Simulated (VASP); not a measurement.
# TiSi6 in VASP: single point with PBEsol

Aim: the single point of TiSi6 with PBEsol.

Everything below comes from runs of VASP 6.6.1. Logs are shortened: lines on timing, memory, paths and dates and some standing lists are left out, and cuts for length are marked.

**1. The cell of the first run**

The cell holds a slab with vacuum, 7 atoms: a = 3.842 Å, b = 3.842 Å, c = 25.791 Å, α = 90.00°, β = 90.00°, γ = 90.00°.

**2. Single point, PBEsol, collinear spin**

The input, INCAR:

```
SYSTEM = TiSi6
PREC     = Accurate       ! precision mode
ENCUT    = 520            ! plane-wave cutoff, eV
EDIFF    = 1E-7           ! SCF threshold, eV
ISMEAR   = -4             ! smearing method
SIGMA    = 0.05           ! smearing width, eV
LREAL    = .FALSE.        ! projectors in reciprocal space
LASPH    = .TRUE.         ! aspherical terms in the spheres
NELM     = 150            ! most SCF steps
ALGO     = Normal         ! electronic algorithm
ISIF     = 2              ! what is computed and relaxed
LWAVE    = .FALSE.        ! write WAVECAR
LCHARG   = .FALSE.        ! write CHGCAR
ISPIN    = 2              ! spin polarisation
MAGMOM   = 0 0 0 0 0 0 2  ! initial moments
LORBIT   = 11             ! projections on sites
LMAXMIX  = 4              ! l up to which the mixer works
LDIPOL   = .TRUE.       
IDIPOL   = 3            
DIPOL    = 0.5 0.5 0.482
GGA      = PS             ! functional
NBANDS   = 31             ! bands
```

The input, KPOINTS:

```
regular mesh
0
G
  8 8 1
  0 0 0
```

The input, POSCAR:

```
TiSi6
1.0
    3.8417168286      0.0000000000      0.0000000000
    0.0000000000      3.8417168286      0.0000000000
    0.0000000000      0.0000000000     25.7912600522
Si Ti
6 1
Direct
    0.0000000000      0.5000000000      0.3295690084
    0.0000000000      0.0000000000      0.3822322752
    0.5000000000      0.0000000000      0.4348955421
    0.5000000000      0.5000000000      0.4870292779
    0.0000000000      0.5000000000      0.5382012723
    0.0000000000      0.0000000000      0.6025031532
    0.5000000000      0.5000000000      0.6006774121
```

Potentials or basis: VASP PAW PBE potentials, release 64 (Si, Ti_sv).

Started as:

```
$ cat potpaw_PBE.64/Si/POTCAR potpaw_PBE.64/Ti_sv/POTCAR > POTCAR
$ mpirun -np 1 vasp_std > vasp.out
```

OUTCAR:

```text
SYSTEM = TiSi6
   PREC = Accurate
   ENCUT = 520
   EDIFF = 1E-7
   ISMEAR = -4
   LREAL = .FALSE.
   LASPH = .TRUE.
   NELM = 150
   ISIF = 2
   ISPIN = 2
   LORBIT = 11
   GGA = PS

 ion  position               nearest neighbor table
   1  0.000  0.500  0.330-   2 2.35   2 2.35
   2  0.000  0.000  0.382-   1 2.35   1 2.35   3 2.35   3 2.35
   3  0.500  0.000  0.435-   4 2.34   4 2.34   2 2.35   2 2.35
   4  0.500  0.500  0.487-   5 2.33   5 2.33   3 2.34   3 2.34   7 2.93
   5  0.000  0.500  0.538-   4 2.33   4 2.33   7 2.51   7 2.51   6 2.54   6 2.54
   6  0.000  0.000  0.603-   5 2.54   5 2.54   7 2.72   7 2.72   7 2.72   7 2.72
   7  0.500  0.500  0.601-   5 2.51   5 2.51   6 2.72   6 2.72   6 2.72   6 2.72   4 2.93

  LATTYP: Found a simple tetragonal cell.
 ALAT       =     3.8417168286
 C/A-ratio  =     6.7134724403

  Lattice vectors:

 A1 = (   3.8417168286,   0.0000000000,   0.0000000000)
 A2 = (   0.0000000000,   3.8417168286,   0.0000000000)
 A3 = (   0.0000000000,   0.0000000000,  25.7912600522)

Analysis of symmetry for initial positions (statically):
=====================================================================
 Subroutine PRICEL returns:
 Original cell was already a primitive cell.

 Routine SETGRP: Setting up the symmetry group for a
 simple tetragonal supercell.

 Subroutine GETGRP returns: Found  4 space group operations
 (whereof  4 operations were pure point group operations)
 out of a pool of 16 trial point group operations.

The static configuration has the point symmetry C_2v.

Analysis of symmetry for dynamics (positions and initial velocities):
=====================================================================
 Subroutine PRICEL returns:
 Original cell was already a primitive cell.

 Routine SETGRP: Setting up the symmetry group for a
 simple tetragonal supercell.

 Subroutine GETGRP returns: Found  4 space group operations
 (whereof  4 operations were pure point group operations)
 out of a pool of 16 trial point group operations.

The dynamic configuration has the point symmetry C_2v.

Analysis of structural, dynamic, and magnetic symmetry:
=====================================================================
 Subroutine PRICEL returns:
 Original cell was already a primitive cell.

 Routine SETGRP: Setting up the symmetry group for a
 simple tetragonal supercell.

 Subroutine GETGRP returns: Found  4 space group operations
 (whereof  4 operations were pure point group operations)
 out of a pool of 16 trial point group operations.

[... 159 lines left out ...]
  ---------------------------------------------------
  free energy    TOTEN  =       -39.81643715 eV

  energy without entropy =      -39.81643715  energy(sigma->0) =      -39.81643715

 E-fermi :  -0.7696     XC(G=0):  -4.1638

 val. band max:       -0.6081748209   @ k =   0.0000   0.0000   0.0000
 cond. band min:      -0.8326879657   @ k =  -0.3750   0.5000   0.0000
 fundamental gap:     -0.2245131448
 Fermi energy:        -0.7696189988

 spin component 1

 k-point     1 :       0.0000    0.0000    0.0000
  band No.  band energies     occupation
      1     -57.8235      1.00000
      2     -34.3040      1.00000
      3     -34.2327      1.00000
      4     -34.0965      1.00000
      5     -12.6603      1.00000
      6     -11.3581      1.00000
[... 781 lines left out ...]
     29       3.5073      0.00000
     30       4.3873      0.00000

 [... further k-points ...]

 spin component 2

 k-point     1 :       0.0000    0.0000    0.0000
  band No.  band energies     occupation
      1     -57.8142      1.00000
      2     -34.2945      1.00000
      3     -34.2222      1.00000
      4     -34.0885      1.00000
      5     -12.6563      1.00000
      6     -11.3522      1.00000
[... 781 lines left out ...]
     29       3.5167      0.00000
     30       4.3953      0.00000

 [... further k-points ...]

 [bands above 30 left out]

------------------------ aborting loop because EDIFF is reached ----------------------------------------

 vacuum level on the upper side and lower side of the slab       (xc-potential included)        -0.832         0.801

  FORCE on cell =-STRESS in cart. coord.  units (eV):
  Direction    XX          YY          ZZ          XY          YZ          ZX
  --------------------------------------------------------------------------------------
  -------------------------------------------------------------------------------------
  Total       -4.9727849     -5.8210934      0.1621158      0.0000000      0.0000000      0.0000000
  in kB      -20.9308563    -24.5014558      0.6823586      0.0000000      0.0000000      0.0000000
  external PRESSURE =     -14.9166511 kB  Pullay stress =       0.0000000 kB

 VOLUME and BASIS-vectors are now :
 -----------------------------------------------------------------------------
  energy-cutoff  :      520.00
  volume of cell :      380.65
      direct lattice vectors                 reciprocal lattice vectors
     3.841716829  0.000000000  0.000000000     0.260300289  0.000000000  0.000000000
     0.000000000  3.841716829  0.000000000     0.000000000  0.260300289  0.000000000
     0.000000000  0.000000000 25.791260052     0.000000000  0.000000000  0.038772825

 POSITION                                       TOTAL-FORCE (eV/Angst)
 -----------------------------------------------------------------------------------
      0.00000      1.92086      8.50000         0.000000      0.000000     -0.116923
      0.00000      0.00000      9.85825         0.000000      0.000000      0.137239
      1.92086      0.00000     11.21650         0.000000      0.000000     -0.029569
      1.92086      1.92086     12.56110         0.000000      0.000000      0.000911
      0.00000      1.92086     13.88089         0.000000      0.000000     -0.004255
      0.00000      0.00000     15.53932         0.000000      0.000000      0.002607
      1.92086      1.92086     15.49223         0.000000      0.000000      0.009990
 -----------------------------------------------------------------------------------
    total drift:                                0.000000      0.000000      0.000034

  FREE ENERGIE OF THE ION-ELECTRON SYSTEM (eV)
  ---------------------------------------------------
  free  energy   TOTEN  =       -39.8164371504 eV

  energy  without entropy=      -39.8164371504  energy(sigma->0) =      -39.81643715

 vacuum level on the upper side and lower side of the slab         3.147         4.816

 total charge

# of ion       s       p       d       tot
------------------------------------------
    1        0.861   0.718   0.000   1.579
    2        0.762   0.921   0.000   1.683
    3        0.772   0.901   0.000   1.673
    4        0.761   0.914   0.000   1.675
    5        0.759   0.925   0.000   1.685
    6        0.786   0.834   0.000   1.620
    7        2.152   6.078   2.003  10.233
--------------------------------------------------
tot          6.853  11.291   2.003  20.147

 magnetization (x)

# of ion       s       p       d       tot
------------------------------------------
    1        0.003   0.008   0.000   0.011
    2        0.001   0.002   0.000   0.003
    3        0.001   0.002   0.000   0.002
    4        0.000   0.000   0.000   0.001
    5        0.000   0.001   0.000   0.001
    6        0.000   0.000   0.000   0.000
    7        0.000   0.000   0.009   0.010
--------------------------------------------------
tot          0.005   0.013   0.009   0.028
```

OSZICAR:

```text
N       E                     dE             d eps       ncg     rms          rms(c)
DAV:   1     0.183633585946E+03    0.18363E+03   -0.14269E+04  3500   0.893E+02
DAV:   2    -0.207481192322E+02   -0.20438E+03   -0.19636E+03  3934   0.205E+02
DAV:   3    -0.406649869913E+02   -0.19917E+02   -0.19625E+02  4842   0.562E+01
[... 41 lines left out ...]
DAV:  45    -0.398164357741E+02   -0.18656E-05   -0.21171E-08  2878   0.250E-04    0.542E-05
DAV:  46    -0.398164366476E+02   -0.87350E-06   -0.58260E-09  2913   0.143E-04    0.296E-05
DAV:  47    -0.398164369934E+02   -0.34580E-06   -0.44952E-09  2798   0.105E-04    0.236E-05
DAV:  48    -0.398164370979E+02   -0.10459E-06   -0.10896E-09  2671   0.722E-05    0.112E-05
DAV:  49    -0.398164371504E+02   -0.52468E-07   -0.48187E-10  2326   0.454E-05
   1 F= -.39816437E+02 E0= -.39816437E+02  d E =0.000000E+00  mag=     0.0598
```

stdout:

```text
POSCAR found type information on POSCAR SiTi
 POSCAR found :  2 types and       7 ions
 scaLAPACK will be used
 -----------------------------------------------------------------------------
[... 23 lines left out ...]
|     Tetrahedron method does not include variations of the Fermi             |
|     occupations, so forces and stress will be inaccurate. We suggest        |
|     using a different smearing scheme ISMEAR = 1 or 2 for metals in         |
|     relaxations.                                                            |
|                                                                             |
 -----------------------------------------------------------------------------
```

Wall time 17 min (1 thread of Intel Xeon 6975P-C (Granite Rapids), shared host); peak memory 0.83 GiB.

Results:

```
Free energy                                           : -39.8164 eV
Largest force                                         : 0.137 eV/Å
Net moment                                            : 0.06 μB per cell
Valence electrons inside the program's atomic spheres : Si 1.58, 1.68, 1.67, 1.69, 1.62 (each value once); Ti 10.23
```

Forces on the atoms (eV/Å):
```
Si   0.000  0.000 -0.117
Si   0.000  0.000  0.137
Si   0.000  0.000 -0.030
Si   0.000  0.000  0.001
Si   0.000  0.000 -0.004
Si   0.000  0.000  0.003
Ti   0.000  0.000  0.010
```

Caveat: the PAW data sets were made with another functional, which shifts forces and pressure a little; tetrahedron occupations give inexact forces and stress in metals.
